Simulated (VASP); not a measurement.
# InSb (rocksalt type) (Fm-3m) in VASP: notebook

Runs on InSb (rocksalt type). Level: PBEsol. Tasks: single point.

Everything below comes from runs of VASP 6.6.1. Logs are shortened: lines on timing, memory, paths and dates and some standing lists are left out, and cuts for length are marked.

## (1) The cell of the first run

It takes space group Fm-3m (No. 225, cubic). Conventional cell: a = 5.603 Å, b = 5.603 Å, c = 5.603 Å, α = 90.00°, β = 90.00°, γ = 90.00°. In (site symmetry m-3m) has 6 Sb at 2.80 Å within 3.7 Å. Within 3.7 Å of Sb (site symmetry m-3m) lie 6 In at 2.80 Å.

## (2) Single point, PBEsol (21.99 Å³/atom)

The input, INCAR:

```
SYSTEM = InSb
PREC = Accurate
ENCUT = 520
EDIFF = 1E-7
ISMEAR = -1
SIGMA = 0.1
LREAL = .FALSE.
LASPH = .TRUE.
NELM = 80
ALGO = Normal
ISIF = 2
LWAVE = .FALSE.
LCHARG = .FALSE.
GGA = PS
NBANDS = 16
```

The input, KPOINTS:

```
regular mesh
0
G
  12 12 12
  0 0 0
```

The input, POSCAR:

```
InSb
1.0
    0.0000000000      2.8016478721      2.8016478721
    2.8016478721      0.0000000000      2.8016478721
    2.8016478721      2.8016478721      0.0000000000
In Sb
1 1
Direct
    0.0000000000      0.0000000000      0.0000000000
    0.5000000000      0.5000000000      0.5000000000
```

Potentials or basis: VASP PAW PBE potentials, release 64 (In_d, Sb).

The run is started by

```bash
> cat potpaw_PBE.64/In_d/POTCAR potpaw_PBE.64/Sb/POTCAR > POTCAR
> mpirun -np 1 vasp_std > vasp.out
```

OUTCAR:

```text
SYSTEM = InSb
   PREC = Accurate
   ENCUT = 520
   EDIFF = 1E-7
   ISMEAR = -1
   LREAL = .FALSE.
   LASPH = .TRUE.
   NELM = 80
   ISIF = 2
   GGA = PS

 ion  position               nearest neighbor table
   1  0.000  0.000  0.000-   2 2.80   2 2.80   2 2.80   2 2.80   2 2.80   2 2.80
   2  0.500  0.500  0.500-   1 2.80   1 2.80   1 2.80   1 2.80   1 2.80   1 2.80

  LATTYP: Found a face centered cubic cell.
 ALAT       =     5.6032957442

  Lattice vectors:

 A1 = (   0.0000000000,   2.8016478721,   2.8016478721)
 A2 = (   2.8016478721,   0.0000000000,   2.8016478721)
 A3 = (   2.8016478721,   2.8016478721,   0.0000000000)

Analysis of symmetry for initial positions (statically):
=====================================================================
 Subroutine PRICEL returns:
 Original cell was already a primitive cell.

 Routine SETGRP: Setting up the symmetry group for a
 face centered cubic supercell.

 Subroutine GETGRP returns: Found 48 space group operations
 (whereof 48 operations were pure point group operations)
 out of a pool of 48 trial point group operations.

The static configuration has the point symmetry O_h .

Analysis of symmetry for dynamics (positions and initial velocities):
=====================================================================
 Subroutine PRICEL returns:
 Original cell was already a primitive cell.

 Routine SETGRP: Setting up the symmetry group for a
 face centered cubic supercell.

 Subroutine GETGRP returns: Found 48 space group operations
 (whereof 48 operations were pure point group operations)
 out of a pool of 48 trial point group operations.

The dynamic configuration has the point symmetry O_h .

 Subroutine INISYM returns: Found 48 space group operations
 (whereof 48 operations are pure point group operations),
 and found     1 'primitive' translations

----------------------------------------------------------------------------------------

                                     Primitive cell

  volume of cell :      43.9816

  direct lattice vectors                    reciprocal lattice vectors
     0.000000000  2.801647872  2.801647872    -0.178466397  0.178466397  0.178466397
     2.801647872  0.000000000  2.801647872     0.178466397 -0.178466397  0.178466397
     2.801647872  2.801647872  0.000000000     0.178466397  0.178466397 -0.178466397

  length of vectors
     3.962128418  3.962128418  3.962128418     0.309112866  0.309112866  0.309112866

  position of ions in fractional coordinates (direct lattice)
     0.000000000  0.000000000  0.000000000
     0.500000000  0.500000000  0.500000000

  ion indices of the primitive-cell ions
   primitive index   ion index
                 1           1
                 2           2

----------------------------------------------------------------------------------------

 KPOINTS: regular mesh

Automatic generation of k-mesh.
 Grid dimensions read from file:
 generate k-points for:   12   12   12

 Generating k-lattice:

  Cartesian coordinates                     Fractional coordinates (reciprocal lattice)
    -0.014872200  0.014872200  0.014872200     0.083333333  0.000000000  0.000000000
     0.014872200 -0.014872200  0.014872200     0.000000000  0.083333333  0.000000000
     0.014872200  0.014872200 -0.014872200     0.000000000  0.000000000  0.083333333

  Length of vectors
     0.025759406  0.025759406  0.025759406

  Shift w.r.t. Gamma in fractional coordinates (k-lattice)
     0.000000000  0.000000000  0.000000000

 Subroutine IBZKPT returns following result:
 ===========================================

 Found     72 irreducible k-points:

 Following reciprocal coordinates:
            Coordinates               Weight
  0.000000  0.000000  0.000000      1.000000
  0.083333  0.000000  0.000000      8.000000
  0.166667  0.000000  0.000000      8.000000
  0.250000  0.000000  0.000000      8.000000
  0.333333  0.000000  0.000000      8.000000
  0.416667  0.000000  0.000000      8.000000
[... 16 lines left out ...]
  0.500000  0.166667  0.000000     24.000000
 -0.416667  0.166667  0.000000     24.000000
 [... further k-points ...]
   k-points           NKPTS =     72   k-points in BZ     NKDIM =     72   number of bands    NBANDS=     16
   number of dos      NEDOS =    301   number of ions     NIONS =      2
   total plane-waves  NPLWV =  27000
   dimension x,y,z NGX =    30 NGY =   30 NGZ =   30
   dimension x,y,z NGXF=    60 NGYF=   60 NGZF=   60
   ions per type =               1   1
   NGX,Y,Z   is equivalent  to a cutoff of  12.59, 12.59, 12.59 a.u.
   NGXF,Y,Z  is equivalent  to a cutoff of  25.18, 25.18, 25.18 a.u.
 SYSTEM =  InSb
   PREC   = accura    normal or accurate (medium, high low for compatibility)
   ISTART =      0    job   : 0-new  1-cont  2-samecut
   ICHARG =      2    charge: 1-file 2-atom 10-const
   ISPIN  =      1    spin polarized calculation?
   LNONCOLLINEAR =      F non collinear calculations
   LSORBIT =      F    spin-orbit coupling
   LASPH  =      T    aspherical Exc in radial PAW
   ENCUT  =  520.0 eV  38.22 Ry    6.18 a.u.   7.37  7.37  7.37*2*pi/ulx,y,z
   NELM   =     80;   NELMIN=  2; NELMDL= -5     # of ELM steps
   EDIFF  = 0.1E-06   stopping-criterion for ELM
   LREAL  =      F    real-space projection
   EDIFFG = 0.1E-05   stopping-criterion for IOM
   NSW    =      0    number of steps for IOM
   IBRION =     -1    ionic relax: 0-MD 1-quasi-New 2-CG
   NFREE  =      0    steps in history (QN), initial steepest desc. (CG)
   ISIF   =      2    stress and relaxation
   ISYM   =      2    0-nonsym 1-usesym 2-fastsym
   POTIM  = 0.5000    time-step for ionic-motion
   TEBEG  =    0.0;   TEEND  =   0.0 temperature during run
   PSTRESS=    0.0 pullay stress
   NELECT =      18.0000    total number of electrons
   NUPDOWN=      -1.0000    fix difference up-down
   EMIN   =  10.00;   EMAX   =-10.00  energy-range for DOS
   EFERMI =   0.00;   METHOD = LEGACY
   ISMEAR =    -1;   SIGMA  =   0.10  broadening in eV -4-tet -1-fermi 0-gaus
   EFERMI_NEDOS =   21; number of points for ismear=-14 and -15
   IALGO  =     38    algorithm
   IMIX   =      4    mixing-type and parameters
     AMIX     =   0.40;   BMIX     =  1.00
     AMIX_MAG =   1.60;   BMIX_MAG =  1.00
  volume/ion in A,a.u.               =      21.99       148.40
  Fermi-wavevector in a.u.,A,eV,Ry     =   1.215464  2.296894 20.100606  1.477353
  Thomas-Fermi vector in A             =   2.350850
   LORBIT       =      0    0 simple, 1 ext, 2 COOP (PROOUT), +10 PAW based schemes
   GGA     = PS    functional components
   LHFCALC =     F    Hartree Fock is set to
   AEXX    =    0.0000 exact exchange contribution
   IVDW    =     0    specifies the selected vdW correction
   LEPSILON=     F    determine dielectric tensor
   LRPA    =     F    only Hartree local field effects (RPA)
 non-spin polarized calculation
  energy-cutoff  :      520.00
  volume of cell :       43.98
 maximum number of plane-waves:      1243
 NGX is ok and might be reduce to    30

 number of electron      18.0000001 magnetization

 Free energy of the ion-electron system (eV)
  ---------------------------------------------------
  ext. energy  EPLUGINS =         0.00000000
  ---------------------------------------------------
  free energy    TOTEN  =        -6.94484991 eV

  energy without entropy =       -6.91176711  energy(sigma->0) =       -6.92830851

 E-fermi :  10.1379     XC(G=0): -11.1404

 val. band max:       10.1231506944   @ k =   0.2500   0.1667   0.0833
 cond. band min:      10.1505805311   @ k =   0.3333   0.0833   0.0000
 fundamental gap:      0.0274298367
 Fermi energy:        10.1378980201

 k-point     1 :       0.0000    0.0000    0.0000
  band No.  band energies     occupation
      1      -4.7303      2.00000
      2      -4.7303      2.00000
      3      -4.6826      2.00000
      4      -4.6826      2.00000
      5      -4.6826      2.00000
      6      -2.9596      2.00000
[... 8 lines left out ...]
     15      17.0892      0.00000
     16      17.0892      0.00000

 k-point     2 :       0.0833    0.0000    0.0000
  band No.  band energies     occupation
      1      -4.7360      2.00000
      2      -4.7360      2.00000
      3      -4.6836      2.00000
      4      -4.6788      2.00000
      5      -4.6788      2.00000
      6      -2.8599      2.00000
[... 8 lines left out ...]
     15      16.8340      0.00000
     16      16.8340      0.00000

 k-point     3 :       0.1667    0.0000    0.0000
  band No.  band energies     occupation
      1      -4.7533      2.00000
      2      -4.7533      2.00000
      3      -4.6872      2.00000
      4      -4.6668      2.00000
      5      -4.6668      2.00000
      6      -2.5614      2.00000
[... 8 lines left out ...]
     15      17.2810      0.00000
     16      17.2810      0.00000

 k-point     4 :       0.2500    0.0000    0.0000
  band No.  band energies     occupation
      1      -4.7784      2.00000
      2      -4.7784      2.00000
      3      -4.6939      2.00000
      4      -4.6487      2.00000
      5      -4.6487      2.00000
      6      -2.0703      2.00000
[... 8 lines left out ...]
     15      18.0987      0.00000
     16      18.0987      0.00000
[... 324 lines left out ...]
 k-point    22 :       0.4167    0.1667    0.0000
  band No.  band energies     occupation
      1      -4.9000      2.00000
      2      -4.7680      2.00000
      3      -4.6990      2.00000
      4      -4.6346      2.00000
      5      -4.6081      2.00000
      6      -0.7487      2.00000
[... 8 lines left out ...]
     15      21.4497      0.00000
     16      21.7478      0.00000

 k-point    23 :       0.5000    0.1667    0.0000
  band No.  band energies     occupation
      1      -4.9002      2.00000
      2      -4.7924      2.00000
      3      -4.6949      2.00000
      4      -4.6312      2.00000
      5      -4.6028      2.00000
      6      -0.0344      2.00000
[... 8 lines left out ...]
     15      21.5144      0.00000
     16      21.9648      0.00000

 k-point    24 :      -0.4167    0.1667    0.0000
  band No.  band energies     occupation
      1      -4.8832      2.00000
      2      -4.8096      2.00000
      3      -4.6905      2.00000
      4      -4.6308      2.00000
      5      -4.6080      2.00000
      6       0.1116      2.00000
[... 8 lines left out ...]
     15      20.0738      0.00000
     16      20.4535      0.00000

 [... further k-points ...]

------------------------ aborting loop because EDIFF is reached ----------------------------------------

  FORCE on cell =-STRESS in cart. coord.  units (eV):
  Direction    XX          YY          ZZ          XY          YZ          ZX
  --------------------------------------------------------------------------------------
  -------------------------------------------------------------------------------------
  Total        6.0286132      6.0286132      6.0286132     -0.0000000      0.0000000     -0.0000000
  in kB      219.6126544    219.6126544    219.6126544     -0.0000000      0.0000000     -0.0000000
  external PRESSURE =     219.6126544 kB  Pullay stress =       0.0000000 kB

 VOLUME and BASIS-vectors are now :
 -----------------------------------------------------------------------------
  energy-cutoff  :      520.00
  volume of cell :       43.98
      direct lattice vectors                 reciprocal lattice vectors
     0.000000000  2.801647872  2.801647872    -0.178466397  0.178466397  0.178466397
     2.801647872  0.000000000  2.801647872     0.178466397 -0.178466397  0.178466397
     2.801647872  2.801647872  0.000000000     0.178466397  0.178466397 -0.178466397

 POSITION                                       TOTAL-FORCE (eV/Angst)
 -----------------------------------------------------------------------------------
      0.00000      0.00000      0.00000        -0.000000     -0.000000      0.000000
      2.80165      2.80165      2.80165         0.000000      0.000000     -0.000000
 -----------------------------------------------------------------------------------
    total drift:                               -0.000000      0.000000      0.000000

  FREE ENERGIE OF THE ION-ELECTRON SYSTEM (eV)
  ---------------------------------------------------
  free  energy   TOTEN  =        -6.9448499067 eV

  energy  without entropy=       -6.9117671106  energy(sigma->0) =       -6.92830851
```

Run time: 32 s. Hardware: 1 thread of AMD EPYC 9R45 (Zen 5), shared host; peak memory 0.18 GiB.

Results:

- Free energy: -6.9448 eV
- Pressure: 22.0 GPa
- Band gap on the k mesh: zero (bands 9 and 10 overlap by 3.94 eV)

Caveat: the cell stands under pressure; the PAW data sets were made with another functional, which shifts forces and pressure a little; spin-orbit coupling is left out, which moves the levels of the heavy elements.

## (3) Single point, PBEsol (24.19 Å³/atom)

This run uses another cell than the first one, of 24.19 Å³/atom.

The input, INCAR:

```
PREC = Accurate ; ENCUT = 520
EDIFF = 1E-6 ; ISMEAR = -1
SIGMA = 0.1 ; LREAL = F
LASPH = T ; NELM = 80
ALGO = Normal ; ISIF = 2
LWAVE = F ; LCHARG = F
GGA = PS ; NBANDS = 16
```

The input, KPOINTS:

```
Automatic mesh
0
Gamma
  12 12 12
```

The input, POSCAR:

```
InSb
1.0
    0.0000000000      2.8920853889      2.8920853889
    2.8920853889      0.0000000000      2.8920853889
    2.8920853889      2.8920853889      0.0000000000
In Sb
1 1
Direct
    0.0000000000      0.0000000000      0.0000000000
    0.5000000000      0.5000000000      0.5000000000
```

Potentials or basis: VASP PAW PBE potentials, release 64 (In_d, Sb).

The run is started by

```bash
> cat potpaw_PBE.64/In_d/POTCAR potpaw_PBE.64/Sb/POTCAR > POTCAR
> mpirun -np 1 vasp_std > vasp.out
```

Wall time 25 s (1 thread of AMD EPYC 9R45 (Zen 5), shared host); peak memory 0.18 GiB.

The run converged. Its results:

| Property | Result |
| --- | --- |
| Free energy | -7.3717 eV |
| Pressure | 10.0 GPa |
| Band gap on the k mesh | zero (bands 9 and 10 overlap by 3.46 eV) |

Levels at points of the mesh, in eV from the Fermi level:
```tsv
k point	band 5	band 6	band 7	band 8	band 9	band 10	band 11	band 12	band 13	band 14
(0.00, 0.00, 0.00)	-14.57	-12.25	-0.09	-0.09	-0.09	0.92	6.29	6.29	6.29	6.64
(0.50, 0.00, 0.00)	-14.52	-9.87	-7.38	0.45	0.45	2.37	2.44	2.44	3.97	11.04
(0.50, 0.50, 0.00)	-14.49	-8.75	-5.51	-3.23	-2.69	-2.69	2.87	9.53	9.53	11.59
```

Caveat: the cell stands under pressure; the PAW data sets were made with another functional, which shifts forces and pressure a little; spin-orbit coupling is left out, which moves the levels of the heavy elements.

## (4) Single point, PBEsol (25.84 Å³/atom)

This run uses another cell than the first one, of 25.84 Å³/atom.

The input, INCAR:

```
PREC = Accurate ; ENCUT = 520
EDIFF = 1E-6 ; ISMEAR = -1
SIGMA = 0.1 ; LREAL = False
LASPH = True ; NELM = 60
ALGO = Normal ; ISIF = 2
LWAVE = False ; LCHARG = True
GGA = PS ; LELF = True
LVHAR = True ; NBANDS = 16
```

The input, KPOINTS:

```
regular mesh
0
Gamma
  12 12 12
```

The input, POSCAR:

```
InSb
1.0
    0.0000000000      2.9563748917      2.9563748917
    2.9563748917      0.0000000000      2.9563748917
    2.9563748917      2.9563748917      0.0000000000
In Sb
1 1
Direct
    0.0000000000      0.0000000000      0.0000000000
    0.5000000000      0.5000000000      0.5000000000
```

The run is started by

```bash
> cat potpaw_PBE.64/In_d/POTCAR potpaw_PBE.64/Sb/POTCAR > POTCAR
> mpirun -np 1 vasp_std > vasp.out
```

It took 26 s on 1 thread of AMD EPYC 9R45 (Zen 5), shared host; peak memory 0.18 GiB.

It converged, with:

| Property | Result |
| --- | --- |
| Free energy | -7.5147 eV |
| Pressure | 4.2 GPa |
| Band gap on the k mesh | zero (bands 9 and 10 overlap by 3.16 eV) |

Levels at points of the mesh, in eV from the Fermi level:
```
           k point  band 6  band 7  band 8  band 9  band 10  band 11  band 12  band 13
(0.00, 0.00, 0.00)  -11.72   -0.06   -0.06   -0.06     0.35     6.25     6.25     6.25
(0.50, 0.00, 0.00)   -9.57   -6.99    0.41    0.41     2.29     2.45     2.45     3.69
(0.50, 0.50, 0.00)   -8.63   -5.07   -3.28   -2.45    -2.45     3.01     9.03     9.03
```

Caveat: the cell stands under pressure; the PAW data sets were made with another functional, which shifts forces and pressure a little; spin-orbit coupling is left out, which moves the levels of the heavy elements.

## (5) Summary

| cell | gap on the mesh (eV) | pressure (GPa) |
| --- | --- | --- |
| a = 3.962 Å, angles 60.0°, 2 atoms | none | 22.0 |
| a = 4.090 Å, angles 60.0°, 2 atoms | none | 10.0 |
| a = 4.181 Å, angles 60.0°, 2 atoms | none | 4.2 |

Alike in all rows: task single point; level PBEsol; potentials or basis VASP PAW PBE potentials, release 64 (In_d, Sb); no spin polarisation; k mesh 12 × 12 × 12; cutoff (eV) 520; smearing fermi-dirac 0.1 eV.

Caveats: the cell stands under pressure; the PAW data sets were made with another functional, which shifts forces and pressure a little; spin-orbit coupling is left out, which moves the levels of the heavy elements.

Total energies depend on the potentials used, so only differences within one code and one set of settings carry meaning.

The gap in the log of VASP goes by the Fermi energy; the results here count the filled bands.